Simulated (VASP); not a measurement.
# AgI (P6_3mc) in VASP: a series of runs, part 2 of 2

VASP 6.6.1. The steps go on from the part before.

### 4 Single point, LDA

INCAR

```
SYSTEM = AgI
  ALGO = Normal
  EDIFF = 1E-6
  ENCUT = 500
  GGA = CA
  GGA_COMPAT = .False.
  ISIF = 2
  ISMEAR = -1
  LASPH = .True.
  LCHARG = .True.
  LELF = .True.
  LREAL = .False.
  LVHAR = .True.
  LWAVE = .False.
  NBANDS = 26
  NELM = 120
  PREC = Accurate
  SIGMA = 0.05
```

KPOINTS

```
k-points
0
Gamma
  7 7 4
  0 0 0
```

POSCAR

```
AgI
1.0
    4.5900000000      0.0000000000      0.0000000000
   -2.2950000000      3.9750566034      0.0000000000
    0.0000000000      0.0000000000      7.5200000000
I Ag
2 2
Direct
    0.3333333333      0.6666666667      0.5000000000
    0.6666666667      0.3333333333      0.0000000000
    0.3333333333      0.6666666667      0.1300000000
    0.6666666667      0.3333333333      0.6300000000
```

Potentials or basis: VASP PAW LDA potentials, release 64 (I, Ag).

Run with:

```
cat potpaw_LDA.64/I/POTCAR potpaw_LDA.64/Ag/POTCAR > POTCAR
mpirun -np 1 vasp_std > vasp.out
```

OUTCAR:

```text
SYSTEM = AgI
   EDIFF = 1E-6
   ENCUT = 500
   GGA = CA
   ISIF = 2
   ISMEAR = -1
   LASPH = .True.
   LREAL = .False.
   NELM = 120
   PREC = Accurate

 ion  position               nearest neighbor table
   1  0.333  0.667  0.500-   3 2.78   4 2.82   4 2.82   4 2.82
   2  0.667  0.333  0.000-   4 2.78   3 2.82   3 2.82   3 2.82
   3  0.333  0.667  0.130-   1 2.78   2 2.82   2 2.82   2 2.82
   4  0.667  0.333  0.630-   2 2.78   1 2.82   1 2.82   1 2.82

  LATTYP: Found a hexagonal cell.
 ALAT       =     4.5900000000
 C/A-ratio  =     1.6383442266

  Lattice vectors:

 A1 = (   4.5900000000,   0.0000000000,   0.0000000000)
 A2 = (  -2.2950000000,   3.9750566034,   0.0000000000)
 A3 = (   0.0000000000,   0.0000000000,   7.5200000000)

Analysis of symmetry for initial positions (statically):
=====================================================================
 Subroutine PRICEL returns:
 Original cell was already a primitive cell.

 Routine SETGRP: Setting up the symmetry group for a
 hexagonal supercell.

 Subroutine GETGRP returns: Found 12 space group operations
 (whereof  6 operations were pure point group operations)
 out of a pool of 24 trial point group operations.
[... 167 lines left out ...]

 E-fermi :   3.4747     XC(G=0):  -8.8424

 val. band max:        2.8804560958   @ k =   0.0000   0.0000   0.0000
 cond. band min:       4.0048254908   @ k =   0.0000   0.0000   0.0000
 fundamental gap:      1.1243693950
 Fermi energy:         3.4747307948

 k-point     1 :       0.0000    0.0000    0.0000
  band No.  band energies     occupation
      1      -9.9615      2.00000
      2      -9.6639      2.00000
      3      -1.3925      2.00000
      4      -1.3472      2.00000
      5      -1.3146      2.00000
      6      -1.3146      2.00000
[... 685 lines left out ...]
     25      10.3534      0.00000
     26      10.3534      0.00000

------------------------ aborting loop because EDIFF is reached ----------------------------------------

  FORCE on cell =-STRESS in cart. coord.  units (eV):
  Direction    XX          YY          ZZ          XY          YZ          ZX
  --------------------------------------------------------------------------------------
  -------------------------------------------------------------------------------------
  Total       -2.1564032     -2.1564032     -1.8266400      0.0000000      0.0000000      0.0000000
  in kB      -25.1806369    -25.1806369    -21.3299435      0.0000000      0.0000000      0.0000000
  external PRESSURE =     -23.8970725 kB  Pullay stress =       0.0000000 kB

 VOLUME and BASIS-vectors are now :
 -----------------------------------------------------------------------------
  energy-cutoff  :      500.00
  volume of cell :      137.21
      direct lattice vectors                 reciprocal lattice vectors
     4.590000000  0.000000000  0.000000000     0.217864924  0.125784372  0.000000000
    -2.295000000  3.975056603  0.000000000     0.000000000  0.251568745  0.000000000
     0.000000000  0.000000000  7.520000000     0.000000000  0.000000000  0.132978723

 POSITION                                       TOTAL-FORCE (eV/Angst)
 -----------------------------------------------------------------------------------
     -0.00000      2.65004      3.76000        -0.000000      0.000000      0.076797
      2.29500      1.32502      0.00000         0.000000     -0.000000      0.076797
     -0.00000      2.65004      0.97760         0.000000     -0.000000     -0.076797
      2.29500      1.32502      4.73760        -0.000000      0.000000     -0.076797
 -----------------------------------------------------------------------------------
    total drift:                                0.000000     -0.000000      0.000478

  FREE ENERGIE OF THE ION-ELECTRON SYSTEM (eV)
  ---------------------------------------------------
  free  energy   TOTEN  =       -12.1700364008 eV

  energy  without entropy=      -12.1700360773  energy(sigma->0) =      -12.17003624
```

stdout:

```text
POSCAR found type information on POSCAR I Ag
 POSCAR found :  2 types and       4 ions
 scaLAPACK will be used
 LDA part: xc-table for (Slater(with rela. corr.)+CA(PZ))
 , standard interpolation
 POSCAR, INCAR and KPOINTS ok, starting setup
 FFT: planning ... GRIDC
 FFT: planning ... GRID_SOFT
 FFT: planning ... GRID
 WAVECAR not read
 entering main loop
```

It took 31 s on 1 thread of Intel Xeon 6975P-C (Granite Rapids), shared host; peak memory 0.24 GiB.

What came out:

- Free energy: -12.1700 eV
- Pressure: -2.4 GPa
- Largest force: 0.077 eV/Å
- Band gap on the k mesh: 1.12 eV

Forces on the atoms (eV/Å):
```
I    0.000  0.000  0.077
I    0.000  0.000  0.077
Ag   0.000  0.000 -0.077
Ag   0.000  0.000 -0.077
```

Caveat: spin-orbit coupling is left out, which moves the levels of the heavy elements.

### 5 Overview

```tsv
level	potentials or basis	U	gap on the mesh (eV)	pressure (GPa)	largest force (eV/Å)
PBEsol+U	VASP PAW PBE potentials, release 64 (I, Ag)	Ag d U = 6.0 eV	1.94	-0.5	0.08
PBEsol+U	VASP PAW PBE potentials, release 64 (I, Ag)	Ag d U = 8.0 eV	2.13	-0.6	0.08
LDA	VASP PAW LDA potentials, release 64 (I, Ag)	-	1.12	-2.4	0.08
```

Alike in all rows: task single point; no spin polarisation; cell as given; k mesh 7 × 7 × 4; cutoff (eV) 500; smearing fermi-dirac 0.05 eV.

Caveats: spin-orbit coupling is left out, which moves the levels of the heavy elements; the PAW data sets were made with another functional, which shifts forces and pressure a little (at least some runs).

Total energies depend on the potentials used, so only differences within one code and one set of settings carry meaning.
